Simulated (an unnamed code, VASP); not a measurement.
## BN: VASP beside the unnamed code

INCAR

```
  ALGO = Normal
  EDIFF = 1E-6
  ENCUT = 520
  ISIF = 2
  ISMEAR = 0
  LASPH = T
  LCHARG = F
  LREAL = F
  LWAVE = F
  NBANDS = 16
  NELM = 60
  PREC = Accurate
  SIGMA = 0.05
```

File KPOINTS:

```
k-points
0
Gamma
  12 12 4
```

The input POSCAR:

```
BN
1.0
    2.4094300041      0.0000000000      0.0000000000
   -1.2047150020      2.0866275922      0.0000000000
    0.0000000000      0.0000000000      6.7611015344
B N
2 2
Direct
    0.3333333333      0.6666666667      0.2500000000
    0.6666666667      0.3333333333      0.7500000000
    0.3333333333      0.6666666667      0.7500000000
    0.6666666667      0.3333333333      0.2500000000
```

Input for the unnamed code:

```yaml
crystal:
  lattice:
    - [2.4094300041, 0.0, 0.0]
    - [-1.204715002, 2.0866275922, 0.0]
    - [0.0, 0.0, 6.7611015344]
  atoms:
    - { symbol: B, position: [0.3333333333, 0.6666666667, 0.25] }
    - { symbol: B, position: [0.6666666667, 0.3333333333, 0.75] }
    - { symbol: "N", position: [0.3333333333, 0.6666666667, 0.75] }
    - { symbol: "N", position: [0.6666666667, 0.3333333333, 0.25] }
basis:
  ecutwfc: 520.0
kpoints:
  mp_grid: { grid: [12, 12, 4] }
hamiltonian:
  xc: lda
  pseudopotentials: { kind: paw, paw: { folder: soft_1 } }
scf:
  occupations: { method: gaussian, width: 0.05 }
output:
  forces: true
  stress: true
  eigenvalues: true
```

Alike in both runs: task single point; functional LDA; k mesh 12 × 12 × 4; occupations gaussian, width 0.05 eV; no spin polarisation.

|  | VASP | unnamed code |
| --- | --- | --- |
| version | VASP 6.6.1 | unnamed code |
| potentials or method | VASP PAW LDA potentials, release 64 (B, N), cutoff 520 eV | scalar-relativistic, plane waves, PAW |
| valence electrons in the cell | 16 | 16 |

|  | VASP | unnamed code | unnamed code less VASP |
| --- | --- | --- | --- |
| gap on the k mesh at the Fermi level (eV) | 4.27 | 4.29 | +0.014 |
| least direct gap on the mesh (eV) | 4.78 | 4.79 | +0.006 |
| pressure (GPa) | 27.3 | 26.7 | -0.61 |
| traceless stress, the component that is largest in VASP (GPa) | -28.41 | -27.58 | +0.835 |

LDA's correlation is that of Perdew and Zunger in VASP and of Perdew and Wang (1992) in the unnamed code.

How long it took:

- unnamed code: 1.3 s of wall time on 1 thread of an Intel Xeon 6975P-C (Granite Rapids), started by `dft run input.yaml --threads 1 --pin off --max-ram 2048MiB --backend cpu --events-out ev --progress --plain --runs-dir out`.

Each time is that of a single run on a shared host, so it is rough. A run may also have computed things that aren't shown. The unnamed code was a development build. These times show the scale of the cost.
